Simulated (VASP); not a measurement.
# CdSiN2 (P3m1) in VASP: notebook, part 2 of 2

VASP 6.6.1.

### 5 Single point, r2SCAN (epitaxial xy strain +4.0%)

POSCAR

```
CdSiN2
1.0
    3.2420160028      0.0000000000      0.0000000000
   -1.6210080014      2.8076682179      0.0000000000
    0.0000000000      0.0000000000      5.6473596536
Cd Si N
1 1 2
Direct
    0.3333333333      0.6666666667      0.0043808682
    0.6666666667      0.3333333333      0.5228242740
    0.3333333333      0.6666666667      0.4114422622
    0.6666666667      0.3333333333      0.8113525956
```

INCAR.step1

```
PREC = Accurate ; ENCUT = 660
ISMEAR = -1 ; SIGMA = 0.02
LREAL = F ; LASPH = T
NELM = 120 ; NBANDS = 21
GGA = PE ; ALGO = Normal
EDIFF = 1E-5 ; LWAVE = T
LCHARG = F ; GGA_COMPAT = F
```

INCAR.step2

```
PREC = Accurate ; ENCUT = 660
EDIFF = 1E-6 ; ISMEAR = -1
SIGMA = 0.02 ; LREAL = F
LASPH = T ; NELM = 120
ALGO = Normal ; ISIF = 2
LWAVE = F ; LCHARG = F
METAGGA = R2SCAN ; LMIXTAU = T
NBANDS = 21 ; ISTART = 1
GGA_COMPAT = F
```

KPOINTS

```
Automatic mesh
0
Gamma
  12 12 4
```

Potentials or basis: VASP PAW PBE potentials, release 64 (Cd, Si, N).

Command:

```sh
cat potpaw_PBE.64/Cd/POTCAR potpaw_PBE.64/Si/POTCAR potpaw_PBE.64/N/POTCAR > POTCAR
cp INCAR.step1 INCAR
mpirun -np 1 vasp_std > vasp.out
cp INCAR.step2 INCAR
mpirun -np 1 vasp_std > vasp.out
```

OUTCAR:

```text
PREC = Accurate
   ENCUT = 660
   EDIFF = 1E-6
   ISMEAR = -1
   LREAL = F
   LASPH = T
   NELM = 120
   ISIF = 2
   METAGGA = R2SCAN
   ISTART = 1

 ion  position               nearest neighbor table
   1  0.333  0.667  0.004-   4 2.17   4 2.17   4 2.17   3 2.30   2 3.30   2 3.30   2 3.30
   2  0.667  0.333  0.523-   4 1.63   3 1.97   3 1.97   3 1.97   1 3.30   1 3.30   1 3.30
   3  0.333  0.667  0.411-   2 1.97   2 1.97   2 1.97   1 2.30
   4  0.667  0.333  0.811-   2 1.63   1 2.17   1 2.17   1 2.17

  LATTYP: Found a hexagonal cell.
 ALAT       =     3.2420160028
 C/A-ratio  =     1.7419283707

  Lattice vectors:

 A1 = (   3.2420160028,   0.0000000000,   0.0000000000)
 A2 = (  -1.6210080014,   2.8076682179,   0.0000000000)
 A3 = (   0.0000000000,   0.0000000000,   5.6473596536)

Analysis of symmetry for initial positions (statically):
=====================================================================
 Subroutine PRICEL returns:
 Original cell was already a primitive cell.

 Routine SETGRP: Setting up the symmetry group for a
 hexagonal supercell.

 Subroutine GETGRP returns: Found  6 space group operations
 (whereof  6 operations were pure point group operations)
 out of a pool of 24 trial point group operations.

The static configuration has the point symmetry C_3v.

Analysis of symmetry for dynamics (positions and initial velocities):
=====================================================================
 Subroutine PRICEL returns:
 Original cell was already a primitive cell.

 Routine SETGRP: Setting up the symmetry group for a
 hexagonal supercell.

 Subroutine GETGRP returns: Found  6 space group operations
 (whereof  6 operations were pure point group operations)
 out of a pool of 24 trial point group operations.

The dynamic configuration has the point symmetry C_3v.

 Subroutine INISYM returns: Found  6 space group operations
 (whereof  6 operations are pure point group operations),
 and found     1 'primitive' translations

----------------------------------------------------------------------------------------

                                     Primitive cell

  volume of cell :      51.4051

  direct lattice vectors                    reciprocal lattice vectors
     3.242016003  0.000000000  0.000000000     0.308450051  0.178083720  0.000000000
    -1.621008001  2.807668218  0.000000000     0.000000000  0.356167439  0.000000000
     0.000000000  0.000000000  5.647359654     0.000000000  0.000000000  0.177073900

  length of vectors
     3.242016003  3.242016003  5.647359654     0.356167439  0.356167439  0.177073900

  position of ions in fractional coordinates (direct lattice)
     0.333333333  0.666666667  0.004380868
     0.666666667  0.333333333  0.522824274
     0.333333333  0.666666667  0.411442262
     0.666666667  0.333333333  0.811352596

  ion indices of the primitive-cell ions
   primitive index   ion index
                 1           1
                 2           2
                 3           3
                 4           4

----------------------------------------------------------------------------------------

 KPOINTS: Automatic mesh

Automatic generation of k-mesh.
 Grid dimensions read from file:
 generate k-points for:   12   12    4

 Generating k-lattice:

  Cartesian coordinates                     Fractional coordinates (reciprocal lattice)
     0.025704171  0.014840310  0.000000000     0.083333333  0.000000000  0.000000000
     0.000000000  0.029680620  0.000000000     0.000000000  0.083333333  0.000000000
     0.000000000  0.000000000  0.044268475     0.000000000  0.000000000  0.250000000

  Length of vectors
     0.029680620  0.029680620  0.044268475

  Shift w.r.t. Gamma in fractional coordinates (k-lattice)
     0.000000000  0.000000000  0.000000000

 Subroutine IBZKPT returns following result:
 ===========================================

 Found     69 irreducible k-points:

 Following reciprocal coordinates:
            Coordinates               Weight
  0.000000  0.000000  0.000000      1.000000
  0.083333  0.000000  0.000000      6.000000
  0.166667  0.000000  0.000000      6.000000
  0.250000 -0.000000  0.000000      6.000000
  0.333333 -0.000000  0.000000      6.000000
  0.416667  0.000000  0.000000      6.000000
[... 16 lines left out ...]
  0.166667  0.000000  0.250000      6.000000
  0.000000  0.166667  0.250000      6.000000
 [... further k-points ...]
   k-points           NKPTS =     69   k-points in BZ     NKDIM =     69   number of bands    NBANDS=     21
   number of dos      NEDOS =    301   number of ions     NIONS =      4
   total plane-waves  NPLWV =  37632
   dimension x,y,z NGX =    28 NGY =   28 NGZ =   48
   dimension x,y,z NGXF=    56 NGYF=   56 NGZF=   96
   ions per type =               1   1   2
   NGX,Y,Z   is equivalent  to a cutoff of  14.36, 14.36, 14.13 a.u.
   NGXF,Y,Z  is equivalent  to a cutoff of  28.72, 28.72, 28.26 a.u.
 SYSTEM =  unknown system
   PREC   = accura    normal or accurate (medium, high low for compatibility)
   ISTART =      1    job   : 0-new  1-cont  2-samecut
   ICHARG =      0    charge: 1-file 2-atom 10-const
   ISPIN  =      1    spin polarized calculation?
   LNONCOLLINEAR =      F non collinear calculations
   LSORBIT =      F    spin-orbit coupling
   LASPH  =      T    aspherical Exc in radial PAW
   ENCUT  =  660.0 eV  48.51 Ry    6.96 a.u.   6.79  6.79 11.83*2*pi/ulx,y,z
   NELM   =    120;   NELMIN=  2; NELMDL=  0     # of ELM steps
   EDIFF  = 0.1E-05   stopping-criterion for ELM
   LREAL  =      F    real-space projection
   EDIFFG = 0.1E-04   stopping-criterion for IOM
   NSW    =      0    number of steps for IOM
   IBRION =     -1    ionic relax: 0-MD 1-quasi-New 2-CG
   NFREE  =      0    steps in history (QN), initial steepest desc. (CG)
   ISIF   =      2    stress and relaxation
   ISYM   =      2    0-nonsym 1-usesym 2-fastsym
   POTIM  = 0.5000    time-step for ionic-motion
   TEBEG  =    0.0;   TEEND  =   0.0 temperature during run
   PSTRESS=    0.0 pullay stress
   NELECT =      26.0000    total number of electrons
   NUPDOWN=      -1.0000    fix difference up-down
   EMIN   =  10.00;   EMAX   =-10.00  energy-range for DOS
   EFERMI =   0.00;   METHOD = LEGACY
   ISMEAR =    -1;   SIGMA  =   0.02  broadening in eV -4-tet -1-fermi 0-gaus
   EFERMI_NEDOS =   21; number of points for ismear=-14 and -15
   IALGO  =     38    algorithm
   IMIX   =      4    mixing-type and parameters
     AMIX     =   0.40;   BMIX     =  1.00
     AMIX_MAG =   1.60;   BMIX_MAG =  1.00
  volume/ion in A,a.u.               =      12.85        86.72
  Fermi-wavevector in a.u.,A,eV,Ry     =   1.304359  2.464881 23.148306  1.701352
  Thomas-Fermi vector in A             =   2.435300
   LORBIT       =      0    0 simple, 1 ext, 2 COOP (PROOUT), +10 PAW based schemes
   METAGGA = R2SCAN    functional components
   LHFCALC =     F    Hartree Fock is set to
   AEXX    =    0.0000 exact exchange contribution
   IVDW    =     0    specifies the selected vdW correction
   LEPSILON=     F    determine dielectric tensor
   LRPA    =     F    only Hartree local field effects (RPA)
 non-spin polarized calculation
  energy-cutoff  :      660.00
  volume of cell :       51.41
 maximum number of plane-waves:      2019
   NGX = 13   NGY = 13   NGZ = 23

 number of electron      25.9999996 magnetization

 Free energy of the ion-electron system (eV)
  ---------------------------------------------------
  ext. energy  EPLUGINS =         0.00000000
  ---------------------------------------------------
  free energy    TOTEN  =       -47.92769295 eV

  energy without entropy =      -47.92746533  energy(sigma->0) =      -47.92757914

 E-fermi :   4.9482     XC(G=0): -11.5992

 val. band max:        4.9249188255   @ k =   0.0000   0.0000   0.0000
 cond. band min:       5.4412210692   @ k =   0.0000   0.0000   0.2500
 fundamental gap:      0.5163022437
 Fermi energy:         4.9482257015

 k-point     1 :       0.0000    0.0000    0.0000
  band No.  band energies     occupation
      1     -13.3272      2.00000
      2     -10.4150      2.00000
      3      -3.7773      2.00000
      4      -3.4912      2.00000
      5      -3.4912      2.00000
      6      -2.8121      2.00000
[... 550 lines left out ...]
      5      -3.3497      2.00000
      6      -2.9587      2.00000
[... 13 lines left out ...]
     20      16.5167      0.00000
     21      17.4636      0.00000

 [... further k-points ...]

------------------------ aborting loop because EDIFF is reached ----------------------------------------

  FORCE on cell =-STRESS in cart. coord.  units (eV):
  Direction    XX          YY          ZZ          XY          YZ          ZX
  --------------------------------------------------------------------------------------
  -------------------------------------------------------------------------------------
  Total       -2.8779456     -2.8779456      0.3114487      0.0000000      0.0000000      0.0000000
  in kB      -89.6988305    -89.6988305      9.7071261      0.0000000      0.0000000      0.0000000
  external PRESSURE =     -56.5635117 kB  Pullay stress =       0.0000000 kB

 VOLUME and BASIS-vectors are now :
 -----------------------------------------------------------------------------
  energy-cutoff  :      660.00
  volume of cell :       51.41
      direct lattice vectors                 reciprocal lattice vectors
     3.242016003  0.000000000  0.000000000     0.308450051  0.178083720  0.000000000
    -1.621008001  2.807668218  0.000000000     0.000000000  0.356167439  0.000000000
     0.000000000  0.000000000  5.647359654     0.000000000  0.000000000  0.177073900

 POSITION                                       TOTAL-FORCE (eV/Angst)
 -----------------------------------------------------------------------------------
     -0.00000      1.87178      0.02474         0.000000      0.000000      0.109218
      1.62101      0.93589      2.95258         0.000000     -0.000000      0.012279
     -0.00000      1.87178      2.32356        -0.000000      0.000000      0.009161
      1.62101      0.93589      4.58200        -0.000000      0.000000     -0.130658
 -----------------------------------------------------------------------------------
    total drift:                                0.000000     -0.000000      0.000968

  FREE ENERGIE OF THE ION-ELECTRON SYSTEM (eV)
  ---------------------------------------------------
  free  energy   TOTEN  =       -47.9276929497 eV

  energy  without entropy=      -47.9274653332  energy(sigma->0) =      -47.92757914
```

It took 9.5 min on 1 thread of Intel Xeon 8259CL, shared host; peak memory 0.27 GiB.

What came out:

* Free energy: -47.9277 eV
* Pressure: -5.7 GPa
* Largest force: 0.131 eV/Å
* Band gap on the k mesh: zero (filled and empty bands touch)

Forces in eV/Å, atoms in the order of the input:
```
Cd   0.000  0.000  0.109
Si   0.000  0.000  0.012
N    0.000  0.000  0.009
N    0.000  0.000 -0.131
```

Stress tensor (GPa, compression positive):
```
-8.97  0.00  0.00
 0.00 -8.97  0.00
 0.00  0.00  0.97
```

Caveat: the cell differs from its parent crystal (epitaxial xy strain +4.0%); the stress differs along the axes, from -9 to 1 GPa; semilocal functionals underestimate gaps, and a narrow one can read as zero; the PAW data sets were made with another functional, which shifts forces and pressure a little.

### 6 The runs side by side

| cell | gap on the mesh (eV) | pressure (GPa) | largest force (eV/Å) |
| --- | --- | --- | --- |
| a = 3.117, b = 3.117, c = 5.687 Å, angles 90.0, 90.0, 120.0°, 4 atoms, atomic positions A | none | 3.3 | 0.18 |
| a = 3.117, b = 3.117, c = 5.745 Å, angles 90.0, 90.0, 120.0°, 4 atoms, atomic positions B | none | 1.3 | 0.18 |
| a = 3.164, b = 3.164, c = 5.831 Å, angles 90.0, 90.0, 120.0°, 4 atoms, atomic positions C | none | -5.2 | 0.16 |
| a = 3.242, b = 3.242, c = 5.647 Å, angles 90.0, 90.0, 120.0°, 4 atoms, atomic positions D | none | -5.7 | 0.13 |

Alike in all rows: task single point; level r2SCAN; potentials or basis VASP PAW PBE potentials, release 64 (Cd, Si, N); no spin polarisation; k mesh 12 × 12 × 4; cutoff (eV) 660; smearing fermi-dirac 0.02 eV.

Caveats: semilocal functionals underestimate gaps, and a narrow one can read as zero; the PAW data sets were made with another functional, which shifts forces and pressure a little; the cell stands under pressure (at least some runs); the cell stands under tension (at least some runs); the stress differs along the axes, from -9 to 1 GPa (at least some runs).

Absolute energies hang on the potentials; compare differences alone.

The gap in the log of VASP goes by the Fermi energy; the results here count the filled bands.